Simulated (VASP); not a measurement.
# TiN (Fm-3m) in VASP: single point with PBE

Aim: the single point of TiN with PBE.

Everything below comes from runs of VASP 6.6.1. Logs are shortened: lines on timing, memory, paths and dates and some standing lists are left out, and cuts for length are marked.

**1. The cell of the first run**

It takes space group Fm-3m (No. 225, cubic). The conventional cell has a = 4.247 Å, b = 4.247 Å, c = 4.247 Å, α = 90.00°, β = 90.00°, γ = 90.00°. Ti (site symmetry m-3m) has 6 N at 2.12 Å within 2.8 Å. Within 2.8 Å of N (site symmetry m-3m) lie 6 Ti at 2.12 Å.

**2. Single point, PBE**

INCAR

```
SYSTEM = TiN
PREC     = Accurate       ! precision mode
ENCUT    = 600            ! plane-wave cutoff, eV
EDIFF    = 1E-6           ! SCF threshold, eV
ISMEAR   = 0              ! smearing method
SIGMA    = 0.1            ! smearing width, eV
LREAL    = .False.        ! projectors in reciprocal space
LASPH    = .True.         ! aspherical terms in the spheres
NELM     = 120            ! most SCF steps
ALGO     = Normal         ! electronic algorithm
ISIF     = 2              ! what is computed and relaxed
LWAVE    = .False.        ! write WAVECAR
LCHARG   = .False.        ! write CHGCAR
GGA      = PE             ! functional
NBANDS   = 16             ! bands
GGA_COMPAT= .False.
```

KPOINTS

```
regular mesh
0
Gamma
  18 18 18
  0 0 0
```

POSCAR

```
TiN
1.0
    0.0000000000      2.1233522654      2.1233522654
    2.1233522654      0.0000000000      2.1233522654
    2.1233522654      2.1233522654      0.0000000000
Ti N
1 1
Direct
    0.0000000000      0.0000000000      0.0000000000
    0.5000000000      0.5000000000      0.5000000000
```

Potentials or basis: VASP PAW PBE potentials, release 64 (Ti_sv, N).

Run with:

```sh
cat potpaw_PBE.64/Ti_sv/POTCAR potpaw_PBE.64/N/POTCAR > POTCAR
mpirun -np 1 vasp_std > vasp.out
```

OUTCAR:

```text
SYSTEM = TiN
   PREC = Accurate
   ENCUT = 600
   EDIFF = 1E-6
   ISMEAR = 0
   LREAL = .False.
   LASPH = .True.
   NELM = 120
   ISIF = 2
   GGA = PE

 ion  position               nearest neighbor table
   1  0.000  0.000  0.000-   2 2.12   2 2.12   2 2.12   2 2.12   2 2.12   2 2.12
   2  0.500  0.500  0.500-   1 2.12   1 2.12   1 2.12   1 2.12   1 2.12   1 2.12

  LATTYP: Found a face centered cubic cell.
 ALAT       =     4.2467045308

  Lattice vectors:

 A1 = (   0.0000000000,   2.1233522654,   2.1233522654)
 A2 = (   2.1233522654,   0.0000000000,   2.1233522654)
 A3 = (   2.1233522654,   2.1233522654,   0.0000000000)

Analysis of symmetry for initial positions (statically):
=====================================================================
 Subroutine PRICEL returns:
 Original cell was already a primitive cell.

 Routine SETGRP: Setting up the symmetry group for a
 face centered cubic supercell.

 Subroutine GETGRP returns: Found 48 space group operations
 (whereof 48 operations were pure point group operations)
 out of a pool of 48 trial point group operations.

The static configuration has the point symmetry O_h .

Analysis of symmetry for dynamics (positions and initial velocities):
=====================================================================
 Subroutine PRICEL returns:
 Original cell was already a primitive cell.

 Routine SETGRP: Setting up the symmetry group for a
 face centered cubic supercell.

 Subroutine GETGRP returns: Found 48 space group operations
 (whereof 48 operations were pure point group operations)
 out of a pool of 48 trial point group operations.

The dynamic configuration has the point symmetry O_h .

 Subroutine INISYM returns: Found 48 space group operations
 (whereof 48 operations are pure point group operations),
 and found     1 'primitive' translations

----------------------------------------------------------------------------------------

                                     Primitive cell

  volume of cell :      19.1468

  direct lattice vectors                    reciprocal lattice vectors
     0.000000000  2.123352265  2.123352265    -0.235476707  0.235476707  0.235476707
     2.123352265  0.000000000  2.123352265     0.235476707 -0.235476707  0.235476707
     2.123352265  2.123352265  0.000000000     0.235476707  0.235476707 -0.235476707

  length of vectors
     3.002873571  3.002873571  3.002873571     0.407857621  0.407857621  0.407857621

  position of ions in fractional coordinates (direct lattice)
     0.000000000  0.000000000  0.000000000
     0.500000000  0.500000000  0.500000000

  ion indices of the primitive-cell ions
   primitive index   ion index
                 1           1
                 2           2

----------------------------------------------------------------------------------------

 KPOINTS: regular mesh

Automatic generation of k-mesh.
 Grid dimensions read from file:
 generate k-points for:   18   18   18

 Generating k-lattice:

  Cartesian coordinates                     Fractional coordinates (reciprocal lattice)
    -0.013082039  0.013082039  0.013082039     0.055555556  0.000000000  0.000000000
     0.013082039 -0.013082039  0.013082039     0.000000000  0.055555556  0.000000000
     0.013082039  0.013082039 -0.013082039     0.000000000  0.000000000  0.055555556

  Length of vectors
     0.022658757  0.022658757  0.022658757

  Shift w.r.t. Gamma in fractional coordinates (k-lattice)
     0.000000000  0.000000000  0.000000000

 Subroutine IBZKPT returns following result:
 ===========================================

 Found    195 irreducible k-points:

 Following reciprocal coordinates:
            Coordinates               Weight
  0.000000  0.000000  0.000000      1.000000
  0.055556  0.000000  0.000000      8.000000
  0.111111  0.000000  0.000000      8.000000
  0.166667  0.000000  0.000000      8.000000
  0.222222  0.000000  0.000000      8.000000
  0.277778  0.000000  0.000000      8.000000
[... 16 lines left out ...]
 -0.277778  0.055556  0.000000     24.000000
 -0.222222  0.055556  0.000000     24.000000
 [... further k-points ...]
   k-points           NKPTS =    195   k-points in BZ     NKDIM =    195   number of bands    NBANDS=     16
   number of dos      NEDOS =    301   number of ions     NIONS =      2
   total plane-waves  NPLWV =  13824
   dimension x,y,z NGX =    24 NGY =   24 NGZ =   24
   dimension x,y,z NGXF=    48 NGYF=   48 NGZF=   48
   ions per type =               1   1
   NGX,Y,Z   is equivalent  to a cutoff of  13.29, 13.29, 13.29 a.u.
   NGXF,Y,Z  is equivalent  to a cutoff of  26.57, 26.57, 26.57 a.u.
 SYSTEM =  TiN
   PREC   = accura    normal or accurate (medium, high low for compatibility)
   ISTART =      0    job   : 0-new  1-cont  2-samecut
   ICHARG =      2    charge: 1-file 2-atom 10-const
   ISPIN  =      1    spin polarized calculation?
   LNONCOLLINEAR =      F non collinear calculations
   LSORBIT =      F    spin-orbit coupling
   LASPH  =      T    aspherical Exc in radial PAW
   ENCUT  =  600.0 eV  44.10 Ry    6.64 a.u.   6.00  6.00  6.00*2*pi/ulx,y,z
   NELM   =    120;   NELMIN=  2; NELMDL= -5     # of ELM steps
   EDIFF  = 0.1E-05   stopping-criterion for ELM
   LREAL  =      F    real-space projection
   EDIFFG = 0.1E-04   stopping-criterion for IOM
   NSW    =      0    number of steps for IOM
   IBRION =     -1    ionic relax: 0-MD 1-quasi-New 2-CG
   NFREE  =      0    steps in history (QN), initial steepest desc. (CG)
   ISIF   =      2    stress and relaxation
   ISYM   =      2    0-nonsym 1-usesym 2-fastsym
   POTIM  = 0.5000    time-step for ionic-motion
   TEBEG  =    0.0;   TEEND  =   0.0 temperature during run
   PSTRESS=    0.0 pullay stress
   NELECT =      17.0000    total number of electrons
   NUPDOWN=      -1.0000    fix difference up-down
   EMIN   =  10.00;   EMAX   =-10.00  energy-range for DOS
   EFERMI =   0.00;   METHOD = LEGACY
   ISMEAR =     0;   SIGMA  =   0.10  broadening in eV -4-tet -1-fermi 0-gaus
   EFERMI_NEDOS =   21; number of points for ismear=-14 and -15
   IALGO  =     38    algorithm
   IMIX   =      4    mixing-type and parameters
     AMIX     =   0.40;   BMIX     =  1.00
     AMIX_MAG =   1.60;   BMIX_MAG =  1.00
  volume/ion in A,a.u.               =       9.57        64.60
  Fermi-wavevector in a.u.,A,eV,Ry     =   1.573472  2.973431 33.685507  2.475815
  Thomas-Fermi vector in A             =   2.674752
   LORBIT       =      0    0 simple, 1 ext, 2 COOP (PROOUT), +10 PAW based schemes
   GGA     = PE    functional components
   LHFCALC =     F    Hartree Fock is set to
   AEXX    =    0.0000 exact exchange contribution
   IVDW    =     0    specifies the selected vdW correction
   LEPSILON=     F    determine dielectric tensor
   LRPA    =     F    only Hartree local field effects (RPA)
 non-spin polarized calculation
 Gauss-broadening in eV      SIGMA  =   0.10
  energy-cutoff  :      600.00
  volume of cell :       19.15
 maximum number of plane-waves:       650
   NGX = 11   NGY = 11   NGZ = 11

 number of electron      17.0000002 magnetization

 Free energy of the ion-electron system (eV)
  ---------------------------------------------------
  ext. energy  EPLUGINS =         0.00000000
  ---------------------------------------------------
  free energy    TOTEN  =       -19.63989884 eV

  energy without entropy =      -19.63562235  energy(sigma->0) =      -19.63776060

 E-fermi :  11.4023     XC(G=0): -13.0005

 val. band max:       11.3716081309   @ k =  -0.1667   0.1111   0.0000
 cond. band min:      11.4069219372   @ k =   0.1111   0.0556   0.0000
 fundamental gap:      0.0353138064
 Fermi energy:        11.4023448338

 k-point     1 :       0.0000    0.0000    0.0000
  band No.  band energies     occupation
      1     -46.4746      2.00000
      2     -22.4572      2.00000
      3     -22.4572      2.00000
      4     -22.4572      2.00000
      5      -5.6798      2.00000
      6       9.3613      2.00000
[... 8 lines left out ...]
     15      24.5642      0.00000
     16      31.0957      0.00000

 k-point     2 :       0.0556    0.0000    0.0000
  band No.  band energies     occupation
      1     -46.4718      2.00000
      2     -22.4774      2.00000
      3     -22.4589      2.00000
      4     -22.4589      2.00000
      5      -5.6198      2.00000
      6       8.9982      2.00000
[... 8 lines left out ...]
     15      24.6109      0.00000
     16      31.0119      0.00000

 k-point     3 :       0.1111    0.0000    0.0000
  band No.  band energies     occupation
      1     -46.4636      2.00000
      2     -22.5349      2.00000
      3     -22.4638      2.00000
      4     -22.4638      2.00000
      5      -5.4446      2.00000
      6       8.2177      2.00000
[... 8 lines left out ...]
     15      24.6791      0.00000
     16      30.7388      0.00000

 k-point     4 :       0.1667    0.0000    0.0000
  band No.  band energies     occupation
      1     -46.4510      2.00000
      2     -22.6220      2.00000
      3     -22.4711      2.00000
      4     -22.4711      2.00000
      5      -5.1676      2.00000
      6       7.2921      2.00000
[... 8 lines left out ...]
     15      24.6160      0.00000
     16      30.1911      0.00000

 k-point     5 :       0.2222    0.0000    0.0000
  band No.  band energies     occupation
      1     -46.4355      2.00000
      2     -22.7271      2.00000
      3     -22.4802      2.00000
      4     -22.4802      2.00000
      5      -4.8103      2.00000
      6       6.3366      2.00000
[... 8 lines left out ...]
     15      24.3884      0.00000
     16      29.3720      0.00000

 k-point     6 :       0.2778    0.0000    0.0000
  band No.  band energies     occupation
      1     -46.4190      2.00000
      2     -22.8371      2.00000
      3     -22.4898      2.00000
      4     -22.4898      2.00000
      5      -4.4028      2.00000
      6       5.4212      2.00000
[... 8 lines left out ...]
     15      24.2047      0.00000
     16      28.4058      0.00000

 k-point     7 :       0.3333    0.0000    0.0000
  band No.  band energies     occupation
      1     -46.4034      2.00000
      2     -22.9388      2.00000
      3     -22.4987      2.00000
      4     -22.4987      2.00000
      5      -3.9848      2.00000
      6       4.6036      2.00000
[... 8 lines left out ...]
     15      24.2948      0.00000
     16      27.4524      0.00000

 k-point     8 :       0.3889    0.0000    0.0000
  band No.  band energies     occupation
      1     -46.3907      2.00000
      2     -23.0204      2.00000
      3     -22.5060      2.00000
      4     -22.5060      2.00000
      5      -3.6087      2.00000
      6       3.9414      2.00000
[... 8 lines left out ...]
     15      24.6228      0.00000
     16      26.6481      0.00000

 k-point     9 :       0.4444    0.0000    0.0000
  band No.  band energies     occupation
      1     -46.3823      2.00000
      2     -23.0732      2.00000
      3     -22.5108      2.00000
      4     -22.5108      2.00000
      5      -3.3391      2.00000
      6       3.5009      2.00000
[... 8 lines left out ...]
     15      24.9594      0.00000
     16      26.1066      0.00000
[... 172 lines left out ...]
 k-point    19 :       0.5000    0.0556    0.0000
  band No.  band energies     occupation
      1     -46.3785      2.00000
      2     -23.0820      2.00000
      3     -22.5236      2.00000
      4     -22.5169      2.00000
      5      -3.2750      2.00000
      6       3.4314      2.00000
[... 8 lines left out ...]
     15      25.0003      0.00000
     16      25.8649      0.00000

 k-point    20 :      -0.4444    0.0556    0.0000
  band No.  band energies     occupation
      1     -46.3795      2.00000
      2     -23.0760      2.00000
      3     -22.5269      2.00000
      4     -22.5125      2.00000
      5      -3.3057      2.00000
      6       3.4793      2.00000
[... 8 lines left out ...]
     15      24.9467      0.00000
     16      25.8845      0.00000

 k-point    21 :      -0.3889    0.0556    0.0000
  band No.  band energies     occupation
      1     -46.3860      2.00000
      2     -23.0353      2.00000
      3     -22.5264      2.00000
      4     -22.5052      2.00000
      5      -3.5138      2.00000
      6       3.8112      2.00000
[... 8 lines left out ...]
     15      24.6749      0.00000
     16      26.2286      0.00000

 k-point    22 :      -0.3333    0.0556    0.0000
  band No.  band energies     occupation
      1     -46.3973      2.00000
      2     -22.9643      2.00000
      3     -22.5222      2.00000
      4     -22.4958      2.00000
      5      -3.8478      2.00000
      6       4.3761      2.00000
[... 8 lines left out ...]
     15      24.3433      0.00000
     16      26.8314      0.00000

 k-point    23 :      -0.2778    0.0556    0.0000
  band No.  band energies     occupation
      1     -46.4119      2.00000
      2     -22.8707      2.00000
      3     -22.5147      2.00000
      4     -22.4854      2.00000
      5      -4.2443      2.00000
      6       5.1083      2.00000
[... 8 lines left out ...]
     15      24.1835      0.00000
     16      27.5969      0.00000

 k-point    24 :      -0.2222    0.0556    0.0000
  band No.  band energies     occupation
      1     -46.4281      2.00000
      2     -22.7652      2.00000
      3     -22.5047      2.00000
      4     -22.4754      2.00000
      5      -4.6481      2.00000
      6       5.9460      2.00000
[... 8 lines left out ...]
     15      24.3129      0.00000
     16      28.4201      0.00000

 [... further k-points ...]
[... 5 lines left out ...]
  --------------------------------------------------------------------------------------
  -------------------------------------------------------------------------------------
  Total        0.0433816      0.0433816      0.0433816      0.0000000      0.0000000      0.0000000
  in kB        3.6301119      3.6301119      3.6301119      0.0000000      0.0000000      0.0000000
  external PRESSURE =       3.6301119 kB  Pullay stress =       0.0000000 kB

 VOLUME and BASIS-vectors are now :
 -----------------------------------------------------------------------------
  energy-cutoff  :      600.00
  volume of cell :       19.15
      direct lattice vectors                 reciprocal lattice vectors
     0.000000000  2.123352265  2.123352265    -0.235476707  0.235476707  0.235476707
     2.123352265  0.000000000  2.123352265     0.235476707 -0.235476707  0.235476707
     2.123352265  2.123352265  0.000000000     0.235476707  0.235476707 -0.235476707

 POSITION                                       TOTAL-FORCE (eV/Angst)
 -----------------------------------------------------------------------------------
      0.00000      0.00000      0.00000         0.000000      0.000000      0.000000
      2.12335      2.12335      2.12335         0.000000      0.000000      0.000000
 -----------------------------------------------------------------------------------
    total drift:                                0.000000     -0.000000     -0.000000

  FREE ENERGIE OF THE ION-ELECTRON SYSTEM (eV)
  ---------------------------------------------------
  free  energy   TOTEN  =       -19.6398988419 eV

  energy  without entropy=      -19.6356223493  energy(sigma->0) =      -19.63776060
```

It took 54 s on 1 thread of Intel Xeon (Emerald Rapids), shared host; peak memory 0.19 GiB.

Results:

| Item | Value |
| --- | --- |
| Free energy | -19.6399 eV |
| Pressure | 0.4 GPa |
| Band gap on the k mesh | zero (an odd number of electrons rules out a gap without spin polarisation) |

Caveat: an odd number of electrons without spin polarisation forces a metal; a magnetic or distorted state may lie lower.

The gap in the log of VASP goes by the Fermi energy; the results here count the filled bands.